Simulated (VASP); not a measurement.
# Re (P6_3/mmc) in VASP: notebook

The runs below take Re through single point, with PBE.

All numbers are computed with VASP 6.6.1; they aren't measurements. Logs are shortened: lines on timing, memory, paths and dates and some standing lists are left out, and cuts for length are marked.

### 1 The cell of the first run

It takes space group P6_3/mmc (No. 194, hexagonal). The conventional cell has a = 2.729 Å, b = 2.729 Å, c = 4.305 Å, α = 90.00°, β = 90.00°, γ = 120.00°. Re (site symmetry -6m2) has 12 Re at 2.67 to 2.73 Å within 3.5 Å.

### 2 Single point, PBE

INCAR

```
SYSTEM = Re
PREC = Accurate ; ENCUT = 520
EDIFF = 1E-7 ; ISMEAR = 0
SIGMA = 0.15 ; LREAL = .FALSE.
LASPH = .TRUE. ; NELM = 80
ALGO = Normal ; ISIF = 2
LWAVE = .FALSE. ; LCHARG = .FALSE.
GGA = PE ; NBANDS = 14
```

KPOINTS

```
Automatic mesh
0
G
  18 18 10
  0 0 0
```

POSCAR

```
Re
1.0
    2.7286000000      0.0000000000      0.0000000000
   -1.3643000000      2.3630369168      0.0000000000
    0.0000000000      0.0000000000      4.3049000000
Re
2
Direct
    0.3333333333      0.6666666667      0.2500000000
    0.6666666667      0.3333333333      0.7500000000
```

Potentials or basis: VASP PAW PBE potentials, release 64 (Re).

On the command line:

```sh
> cat potpaw_PBE.64/Re/POTCAR > POTCAR
> mpirun -np 1 vasp_std > vasp.out
```

OUTCAR:

```text
SYSTEM = Re
   PREC = Accurate
   ENCUT = 520
   EDIFF = 1E-7
   ISMEAR = 0
   LREAL = .FALSE.
   LASPH = .TRUE.
   NELM = 80
   ISIF = 2
   GGA = PE

 ion  position               nearest neighbor table
   1  0.333  0.667  0.250-   2 2.67   2 2.67   2 2.67   2 2.67   2 2.67   2 2.67
   2  0.667  0.333  0.750-   1 2.67   1 2.67   1 2.67   1 2.67   1 2.67   1 2.67

  LATTYP: Found a hexagonal cell.
 ALAT       =     2.7286000000
 C/A-ratio  =     1.5776955215

  Lattice vectors:

 A1 = (   2.7286000000,   0.0000000000,   0.0000000000)
 A2 = (  -1.3643000000,   2.3630369168,   0.0000000000)
 A3 = (   0.0000000000,   0.0000000000,   4.3049000000)

Analysis of symmetry for initial positions (statically):
=====================================================================
 Subroutine PRICEL returns:
 Original cell was already a primitive cell.

 Routine SETGRP: Setting up the symmetry group for a
 hexagonal supercell.

 Subroutine GETGRP returns: Found 24 space group operations
 (whereof 12 operations were pure point group operations)
 out of a pool of 24 trial point group operations.

The static configuration has the point symmetry D_3d.
 The point group associated with its full space group is D_6h.

Analysis of symmetry for dynamics (positions and initial velocities):
=====================================================================
 Subroutine PRICEL returns:
 Original cell was already a primitive cell.

 Routine SETGRP: Setting up the symmetry group for a
 hexagonal supercell.

 Subroutine GETGRP returns: Found 24 space group operations
 (whereof 12 operations were pure point group operations)
 out of a pool of 24 trial point group operations.

The dynamic configuration has the point symmetry D_3d.
 The point group associated with its full space group is D_6h.

 Subroutine INISYM returns: Found 24 space group operations
 (whereof 12 operations are pure point group operations),
 and found     1 'primitive' translations

----------------------------------------------------------------------------------------

                                     Primitive cell

  volume of cell :      27.7571

  direct lattice vectors                    reciprocal lattice vectors
     2.728600000  0.000000000  0.000000000     0.366488309  0.211592124  0.000000000
    -1.364300000  2.363036917  0.000000000     0.000000000  0.423184248  0.000000000
     0.000000000  0.000000000  4.304900000     0.000000000  0.000000000  0.232293433

  length of vectors
     2.728600000  2.728600000  4.304900000     0.423184248  0.423184248  0.232293433

  position of ions in fractional coordinates (direct lattice)
     0.333333333  0.666666667  0.250000000
     0.666666667  0.333333333  0.750000000

  ion indices of the primitive-cell ions
   primitive index   ion index
                 1           1
                 2           2

----------------------------------------------------------------------------------------

 KPOINTS: Automatic mesh

Automatic generation of k-mesh.
 Grid dimensions read from file:
 generate k-points for:   18   18   10

 Generating k-lattice:

  Cartesian coordinates                     Fractional coordinates (reciprocal lattice)
     0.020360462  0.011755118  0.000000000     0.055555556  0.000000000  0.000000000
     0.000000000  0.023510236  0.000000000     0.000000000  0.055555556  0.000000000
     0.000000000  0.000000000  0.023229343     0.000000000  0.000000000  0.100000000

  Length of vectors
     0.023510236  0.023510236  0.023229343

  Shift w.r.t. Gamma in fractional coordinates (k-lattice)
     0.000000000  0.000000000  0.000000000

 Subroutine IBZKPT returns following result:
 ===========================================

 Found    222 irreducible k-points:

 Following reciprocal coordinates:
            Coordinates               Weight
  0.000000  0.000000  0.000000      1.000000
  0.055556  0.000000  0.000000      6.000000
  0.111111  0.000000  0.000000      6.000000
  0.166667  0.000000  0.000000      6.000000
  0.222222  0.000000  0.000000      6.000000
  0.277778  0.000000  0.000000      6.000000
[... 16 lines left out ...]
  0.333333  0.111111  0.000000     12.000000
  0.388889  0.111111  0.000000     12.000000
 [... further k-points ...]
   k-points           NKPTS =    222   k-points in BZ     NKDIM =    222   number of bands    NBANDS=     14
   number of dos      NEDOS =    301   number of ions     NIONS =      2
   total plane-waves  NPLWV =  12800
   dimension x,y,z NGX =    20 NGY =   20 NGZ =   32
   dimension x,y,z NGXF=    40 NGYF=   40 NGZF=   64
   ions per type =               2
   NGX,Y,Z   is equivalent  to a cutoff of  12.19, 12.19, 12.36 a.u.
   NGXF,Y,Z  is equivalent  to a cutoff of  24.37, 24.37, 24.72 a.u.
 SYSTEM =  Re
   PREC   = accura    normal or accurate (medium, high low for compatibility)
   ISTART =      0    job   : 0-new  1-cont  2-samecut
   ICHARG =      2    charge: 1-file 2-atom 10-const
   ISPIN  =      1    spin polarized calculation?
   LNONCOLLINEAR =      F non collinear calculations
   LSORBIT =      F    spin-orbit coupling
   LASPH  =      T    aspherical Exc in radial PAW
   ENCUT  =  520.0 eV  38.22 Ry    6.18 a.u.   5.07  5.07  8.00*2*pi/ulx,y,z
   NELM   =     80;   NELMIN=  2; NELMDL= -5     # of ELM steps
   EDIFF  = 0.1E-06   stopping-criterion for ELM
   LREAL  =      F    real-space projection
   EDIFFG = 0.1E-05   stopping-criterion for IOM
   NSW    =      0    number of steps for IOM
   IBRION =     -1    ionic relax: 0-MD 1-quasi-New 2-CG
   NFREE  =      0    steps in history (QN), initial steepest desc. (CG)
   ISIF   =      2    stress and relaxation
   ISYM   =      2    0-nonsym 1-usesym 2-fastsym
   POTIM  = 0.5000    time-step for ionic-motion
   TEBEG  =    0.0;   TEEND  =   0.0 temperature during run
   PSTRESS=    0.0 pullay stress
   NELECT =      14.0000    total number of electrons
   NUPDOWN=      -1.0000    fix difference up-down
   EMIN   =  10.00;   EMAX   =-10.00  energy-range for DOS
   EFERMI =   0.00;   METHOD = LEGACY
   ISMEAR =     0;   SIGMA  =   0.15  broadening in eV -4-tet -1-fermi 0-gaus
   EFERMI_NEDOS =   21; number of points for ismear=-14 and -15
   IALGO  =     38    algorithm
   IMIX   =      4    mixing-type and parameters
     AMIX     =   0.40;   BMIX     =  1.00
     AMIX_MAG =   1.60;   BMIX_MAG =  1.00
  volume/ion in A,a.u.               =      13.88        93.66
  Fermi-wavevector in a.u.,A,eV,Ry     =   1.303146  2.462589 23.105266  1.698189
  Thomas-Fermi vector in A             =   2.434167
   LORBIT       =      0    0 simple, 1 ext, 2 COOP (PROOUT), +10 PAW based schemes
   GGA     = PE    functional components
   LHFCALC =     F    Hartree Fock is set to
   AEXX    =    0.0000 exact exchange contribution
   IVDW    =     0    specifies the selected vdW correction
   LEPSILON=     F    determine dielectric tensor
   LRPA    =     F    only Hartree local field effects (RPA)
 non-spin polarized calculation
 Gauss-broadening in eV      SIGMA  =   0.15
  energy-cutoff  :      520.00
  volume of cell :       27.76
 maximum number of plane-waves:       768
   NGX = 11   NGY = 11   NGZ = 17

 number of electron      13.9999999 magnetization

 Free energy of the ion-electron system (eV)
  ---------------------------------------------------
  ext. energy  EPLUGINS =         0.00000000
  ---------------------------------------------------
  free energy    TOTEN  =       -24.64364666 eV

  energy without entropy =      -24.62438880  energy(sigma->0) =      -24.63401773

 E-fermi :   8.5909     XC(G=0): -14.0532

 val. band max:        8.5906169142   @ k =   0.3333   0.2778   0.0000
 cond. band min:       8.5966189428   @ k =   0.3333   0.1667   0.4000
 fundamental gap:      0.0060020286
 Fermi energy:         8.5908613004

 k-point     1 :       0.0000    0.0000    0.0000
  band No.  band energies     occupation
      1      -1.6427      2.00000
      2       1.5788      2.00000
      3       6.8318      2.00000
      4       6.8318      2.00000
      5       7.2000      2.00000
      6       7.8271      2.00000
      7       7.8271      2.00000
      8       8.5856      1.03962
      9       8.5856      1.03962
     10       9.6692      0.00000
     11      12.2535      0.00000
     12      12.2535      0.00000
     13      19.6980      0.00000
     14      22.7178      0.00000

 k-point     2 :       0.0556    0.0000    0.0000
  band No.  band energies     occupation
      1      -1.5090      2.00000
      2       1.7015      2.00000
      3       6.5117      2.00000
      4       6.9544      2.00000
      5       7.4734      2.00000
      6       7.7327      2.00000
      7       7.9426      2.00000
      8       8.3884      1.94373
      9       8.4775      1.71479
     10       9.1963      0.00000
     11      12.3360      0.00000
     12      12.9423      0.00000
     13      19.7147      0.00000
     14      23.0208      0.00000

 k-point     3 :       0.1111    0.0000    0.0000
  band No.  band energies     occupation
      1      -1.1198      2.00000
      2       2.0451      2.00000
      3       6.0160      2.00000
      4       7.3178      2.00000
      5       7.4521      2.00000
      6       7.5893      2.00000
      7       7.9157      2.00000
      8       8.1940      1.99982
      9       8.2840      1.99619
     10       8.7245      0.20755
     11      12.5443      0.00000
     12      14.2798      0.00000
     13      19.7151      0.00000
     14      23.8675      0.00000
[... 324 lines left out ...]
 k-point    23 :       0.3333    0.1111    0.0000
  band No.  band energies     occupation
      1       2.5183      2.00000
      2       2.8765      2.00000
      3       3.3775      2.00000
      4       5.6969      2.00000
      5       6.2751      2.00000
      6       7.5082      2.00000
      7       7.7290      2.00000
      8      11.1928      0.00000
      9      12.0964      0.00000
     10      13.2593      0.00000
     11      13.5498      0.00000
     12      18.8935      0.00000
     13      19.4971      0.00000
     14      21.3961      0.00000

 k-point    24 :       0.3889    0.1111    0.0000
  band No.  band energies     occupation
      1       2.6154      2.00000
      2       2.7996      2.00000
      3       3.0827      2.00000
      4       6.1694      2.00000
      5       6.2189      2.00000
      6       7.3140      2.00000
      7       8.1123      1.99999
      8      12.1457      0.00000
      9      12.6524      0.00000
     10      13.2968      0.00000
     11      14.6171      0.00000
     12      17.4962      0.00000
     13      19.5708      0.00000
     14      20.2500      0.00000

 [... further k-points ...]

------------------------ aborting loop because EDIFF is reached ----------------------------------------

  FORCE on cell =-STRESS in cart. coord.  units (eV):
  Direction    XX          YY          ZZ          XY          YZ          ZX
  --------------------------------------------------------------------------------------
  -------------------------------------------------------------------------------------
  Total        4.8709223      4.8709223      7.0750176      0.0000000      0.0000000      0.0000000
  in kB      281.1566364    281.1566364    408.3801797      0.0000000      0.0000000      0.0000000
  external PRESSURE =     323.5644841 kB  Pullay stress =       0.0000000 kB

 VOLUME and BASIS-vectors are now :
 -----------------------------------------------------------------------------
  energy-cutoff  :      520.00
  volume of cell :       27.76
      direct lattice vectors                 reciprocal lattice vectors
     2.728600000  0.000000000  0.000000000     0.366488309  0.211592124  0.000000000
    -1.364300000  2.363036917  0.000000000     0.000000000  0.423184248  0.000000000
     0.000000000  0.000000000  4.304900000     0.000000000  0.000000000  0.232293433

 POSITION                                       TOTAL-FORCE (eV/Angst)
 -----------------------------------------------------------------------------------
     -0.00000      1.57536      1.07622         0.000000     -0.000000      0.000000
      1.36430      0.78768      3.22867        -0.000000      0.000000      0.000000
 -----------------------------------------------------------------------------------
    total drift:                               -0.000000      0.000000     -0.000000

  FREE ENERGIE OF THE ION-ELECTRON SYSTEM (eV)
  ---------------------------------------------------
  free  energy   TOTEN  =       -24.6436466631 eV

  energy  without entropy=      -24.6243888019  energy(sigma->0) =      -24.63401773
```

It took 30 s on 1 thread of Intel Xeon 6975P-C (Granite Rapids), shared host; peak memory 0.2 GiB.

Results:

```
Free energy            : -24.6436 eV
Pressure               : 32.4 GPa
Band gap on the k mesh : zero (bands 7 and 8 overlap by 3.64 eV)
```

Caveat: the stress differs along the axes, from 28 to 41 GPa; spin-orbit coupling is left out, which moves the levels of the heavy elements.

(Continued in part 2 of 2.)
